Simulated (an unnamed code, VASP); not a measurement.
## PbO: VASP beside the unnamed code

```
Pb O
1.0
     3.98040    0.00000    0.00000
     0.00000    3.98040    0.00000
     0.00000    0.00000    5.18645
Pb O
2 2
Direct
  0.00000 0.50000 0.22908
  0.50000 0.00000 0.77092
  0.00000 0.00000 0.00000
  0.50000 0.50000 0.00000
```

Change from the starting cell: uniaxial_z strain +3.7%.

Alike in both runs: task single point; functional HSE06; k mesh 4 × 4 × 4; no spin polarisation.

```csv
,VASP,unnamed code
version,VASP 6.6.1,unnamed code
potentials or method,"VASP PAW PBE potentials, release 64 (Pb_d, O)","plane waves, PAW"
plane-wave cutoff (eV),520,420
occupations,"gaussian, width 0.01 eV",fixed
valence electrons in the cell,40,40
```

```csv
,VASP,unnamed code,unnamed code less VASP
gap on the k mesh at the Fermi level (eV),2.06,2.06,-0.006
pressure (GPa),0.1,0.0,-0.10
rms of the force components (eV/Å),0.081,0.107,+0.0259
```

Atom by atom the forces differ by 0.026 eV/Å (rms over components). The unnamed code's warnings: stress exchange threshold loose, stress scf threshold loose.

Neither program's run includes spin-orbit coupling.

Cost of the runs:

- unnamed code: 22 s of wall time on 4 threads of an Intel Xeon 6975P-C (Granite Rapids), started by `dft run input.yaml --threads 4 --pin off --max-ram 5529MiB --backend cpu --events-out ev --progress --plain --runs-dir out`.

Each run was timed once on a shared host, so it is rough. A run may also have computed things that aren't shown. The unnamed code was a development build. These times show the scale of the cost.
